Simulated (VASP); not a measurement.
Input of a VASP 6.6.1 run:

File INCAR:

```
SYSTEM = CuO
PREC = Accurate ; ENCUT = 520
EDIFF = 1E-6 ; ISMEAR = 0
SIGMA = 0.1 ; LREAL = .FALSE.
LASPH = .TRUE. ; NELM = 150
ALGO = Fast ; ISIF = 2
LWAVE = .FALSE. ; LCHARG = .FALSE.
LMAXMIX = 4 ; LDAU = .TRUE.
LDAUTYPE = 2 ; LDAUL = 2 -1
LDAUU = 4 0 ; LDAUJ = 0 0
LDAUPRINT = 1 ; GGA = PE
NBANDS = 44 ; KPAR = 4
```

KPOINTS

```
Automatic mesh
0
G
  8 8 8
  0 0 0
```

File POSCAR:

```
CuO
1.0
    4.1995125453      0.0000000000      0.0000000000
    0.0000000000      4.1825612726      0.0000000000
   -0.0065468884      0.0000000000      5.1734549039
Cu O
4 4
Direct
    0.2500000000      0.7500000000      0.5000000000
    0.2500000000      0.2500000000      0.0000000000
    0.7500000000      0.2500000000      0.5000000000
    0.7500000000      0.7500000000      0.0000000000
    0.5000000000      0.9996528481      0.2500000000
    0.5000000000      0.0003471519      0.7500000000
    0.0000000000      0.4996528481      0.2500000000
    0.0000000000      0.5003471519      0.7500000000
```

Potentials or basis: VASP PAW PBE potentials, release 64 (Cu, O).

Run with:

```sh
$ cat potpaw_PBE.64/Cu/POTCAR potpaw_PBE.64/O/POTCAR > POTCAR
$ mpirun -np 4 vasp_std > vasp.out
```

Problem. Estimate the pressure.

Solution. -3.1 GPa.

Problem. What does it give for the band gap on the k mesh?

Solution. Zero (bands 34 and 35 overlap by 1.19 eV).

Stress tensor (GPa, compression positive):
```
-2.94  0.00  0.01
 0.00 -2.89  0.00
 0.01  0.00 -3.53
```

Caveat: the cell stands under tension; U without spin polarisation on a metal has little footing.

The PBE+U single point behind this (8 atoms in its input) took 5.2 min of wall time on 4 MPI ranks of virtual AMD Turin. The host was shared with other jobs, which can slow a run.
